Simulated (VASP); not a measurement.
A run of VASP 6.6.1:

File INCAR:

```
ALGO = Normal
EDIFF = 1E-6
ENCUT = 520
GGA = PS
ISIF = 2
ISMEAR = 0
ISPIN = 2
LASPH = True
LCHARG = True
LELF = True
LMAXMIX = 4
LORBIT = 11
LREAL = Auto
LUSENCCL = False
LVHAR = True
LWAVE = False
MAGMOM = 4 -4 0 0 0 0 0 0 0 0 0 0 0 0 0 0 0 0 0 0 0 0 0 0
NBANDS = 120
NELM = 150
PREC = Accurate
SIGMA = 0.05
```

Contents of KPOINTS:

```
k-points
0
Gamma
  3 3 2
```

File POSCAR:

```
FeW3Se8
1.0
    6.5799969000      0.0000000000      0.0000000000
   -3.2899985000      5.6984445000      0.0000000000
    0.0000000000      0.0000000000     12.9700000000
Fe W Se
2 6 16
Direct
    0.1692372192      0.3421101422      0.2497286309
    0.3350807218      0.1648384281      0.7496313223
    0.1659761925      0.8326171651      0.2497396291
    0.6646567471      0.3305759986      0.2497550485
    0.6652153227      0.8325629812      0.2497642327
    0.3329529094      0.6654213286      0.7496579791
    0.8339971795      0.1664718283      0.7496903644
    0.8340717168      0.6651235551      0.7496419673
    0.1684530634      0.3310372453      0.6229887147
    0.1673988872      0.8326193768      0.6223404954
    0.6666810468      0.3317610711      0.6223619150
    0.6671186974      0.8324331285      0.6215460384
    0.3301870967      0.1686105457      0.1233922688
    0.3344510351      0.6707143026      0.1215747954
    0.8352677514      0.1677255171      0.1229481443
    0.8317481591      0.6648446680      0.1216485608
    0.1683463486      0.3312803602      0.8764307298
    0.1673303351      0.8326187156      0.8769335440
    0.6665791997      0.3318532286      0.8769442831
    0.6670217941      0.8322601501      0.8777853668
    0.3299647560      0.1688404881      0.3760438635
    0.3344410268      0.6708420838      0.3779314257
    0.8353903413      0.1679210890      0.3765569990
    0.8318705069      0.6649110040      0.3778534753
```

Potentials or basis: VASP PAW PBE potentials, release 64 (Fe, W_sv, Se).

Command:

```console
$ cat potpaw_PBE.64/Fe/POTCAR potpaw_PBE.64/W_sv/POTCAR potpaw_PBE.64/Se/POTCAR > POTCAR
$ mpirun -np 1 vasp_std > vasp.out
```

Hardware: 1 × NVIDIA H100 80GB with 1 thread of AMD EPYC 7R13 Processor (Zen 3), on a shared host.

Task: How long does it take, and how much memory?

Result: Wall time 11 min on 1 × NVIDIA H100 80GB with 1 thread of AMD EPYC 7R13 Processor (Zen 3) (shared host), peak memory 2 GiB. Counts: scf iterations 44, k points 10.
